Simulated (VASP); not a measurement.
Wanted: the native input for a VASP 6.6.1 run.

```yaml
Task: single point
Functional: PBE
Potentials_or_basis: VASP PAW PBE potentials, release 64 (Ba_sv, S)
Cutoff: 520 eV
k_mesh: 8 × 8 × 6
Occupations: tetrahedron
Spin: no spin polarisation
Dipole_correction: no
Further_INCAR_settings: ALGO = Normal; EDIFF = 1e-07; NBANDS = 24
```

The structure of BaS lies in POSCAR:

```
BaS
1.0
    4.4123825862      0.0000000000      0.0000000000
   -2.2061912931      3.8212354109      0.0000000000
    0.0000000000      0.0000000000      7.7539147376
Ba S
2 2
Direct
    0.3333333333      0.6666666667      0.2500000000
    0.6666666667      0.3333333333      0.7500000000
    0.0000000000      0.0000000000      0.0000000000
    0.0000000000      0.0000000000      0.5000000000
```

One way to write it, as run:

INCAR

```
SYSTEM = BaS
PREC = Accurate
ENCUT = 520
EDIFF = 1E-7
ISMEAR = -5
SIGMA = 0.1
LREAL = .False.
LASPH = .True.
NELM = 100
ALGO = Normal
ISIF = 2
LWAVE = .False.
LCHARG = .False.
GGA = PE
NBANDS = 24
```

KPOINTS

```
Automatic mesh
0
Gamma
  8 8 6
  0 0 0
```

Potentials or basis: VASP PAW PBE potentials, release 64 (Ba_sv, S).

Launch:

```console
$ cat potpaw_PBE.64/Ba_sv/POTCAR potpaw_PBE.64/S/POTCAR > POTCAR
$ mpirun -np 1 vasp_std > vasp.out
```

It gave:

```yaml
Pressure: 0.6 GPa
Band_gap_on_the_k_mesh: 1.91 eV (least direct gap 2.20 eV)
```

Caveat: spin-orbit coupling is left out, which moves the levels of the heavy elements.

Wall time 120 s on 1 thread of Intel(R) Xeon(R) Platinum 8259CL CPU @ 2.50GHz (Skylake/Cascade Lake), with other jobs on the host, peak memory 0.33 GiB.
